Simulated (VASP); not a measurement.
The system is MgO.

```
CELL_PARAMETERS angstrom
-0.11210 2.27853 2.27853
2.27853 -0.11210 2.27853
2.27853 2.27853 -0.11210
ATOMIC_POSITIONS crystal
Mg 0.99590 0.99590 0.99590
O 0.25410 0.25410 0.25410
```

This cell differs from its parent crystal: epitaxial 111 strain +4.8%.

Program: VASP 6.6.1. Alike in all runs: task single point; potentials or basis VASP PAW PBE potentials, release 64 (Mg, O); no spin polarisation; cell as given; cutoff (eV) 520.

**Question.** Order these runs on this cell by their band gap on the k mesh, lowest first.
A. level PBE; k mesh 10 × 10 × 10; smearing fermi-dirac 0.02 eV
B. level r2SCAN; k mesh 10 × 10 × 10; smearing gaussian 0.01 eV
C. level HSE06; k mesh 6 × 6 × 6; smearing gaussian 0.01 eV; grid for exact exchange (PRECFOCK) Normal; share of exact exchange 0.25; screening parameter 0.2079 1/Å

**Answer.** A (3.00 eV), B (3.66 eV), C (4.56 eV).

Caveats: the cell stands under tension; the structure was generated, so it needn't be the stable form of MgO.

Wall times with 2 atoms in the input: PBE single point, 21 s; r2SCAN single point, 79 s; HSE06 single point, 13 min. They ran on one MPI rank of Intel Xeon Platinum 8259CL (Skylake/Cascade Lake). Each time covers all that its run computed. The hosts were shared with other jobs, which can slow a run.
